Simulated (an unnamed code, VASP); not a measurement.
**FeNi3 in VASP and in the unnamed code**

```
Ni Fe
1.0
     3.49709    0.00000    0.00000
     0.00000    3.49709    0.00000
     0.00000    0.00000    3.49709
Ni Fe
3 1
Direct
  0.50000 0.50000 0.00000
  0.50000 0.00000 0.50000
  0.00000 0.50000 0.50000
  0.00000 0.00000 0.00000
```

Alike in both runs: task single point; functional PBE; k mesh 8 × 8 × 8; occupations fermi-dirac, width 0.05 eV; collinear spin.

```csv
,VASP,unnamed code
version,VASP 6.6.1,unnamed code
potentials or method,"VASP PAW PBE potentials, release 64 (Ni_sv_GW, Fe_sv)",unnamed-code PAW
plane-wave cutoff (eV),690,420
valence electrons in the cell,70,70
```

```csv
,VASP,unnamed code,unnamed code less VASP
gap on the k mesh at the Fermi level (eV),none,none,-
pressure (GPa),7.8,8.7,+0.92
net moment per atom (μB),1.19,1.19,0.000
size of the moment on the site where the two differ most (μB),2.78,2.86,+0.080
```

Site moments also hang on the region over which each program counts them. A gap of «none» marks a metal or a gap that the smearing closes.

Time and hardware:

|  | VASP | unnamed code |
| --- | --- | --- |
| wall time | not given | 9.3 s |
| run on | 1 core | 2 threads |
| processor | AMD EPYC 7R13 (Zen 3) | Arm Neoverse V1 |
| launch command | `mpirun -np 1 vasp_std > vasp.out` | `dft run input.yaml --threads 2 --pin off --max-ram 5120MiB --backend cpu --events-out ev --progress --plain --runs-dir out` |

Each time is that of a single run on a host shared with other jobs, which can slow it. A time includes anything else that the run computed. The unnamed code was a development build.
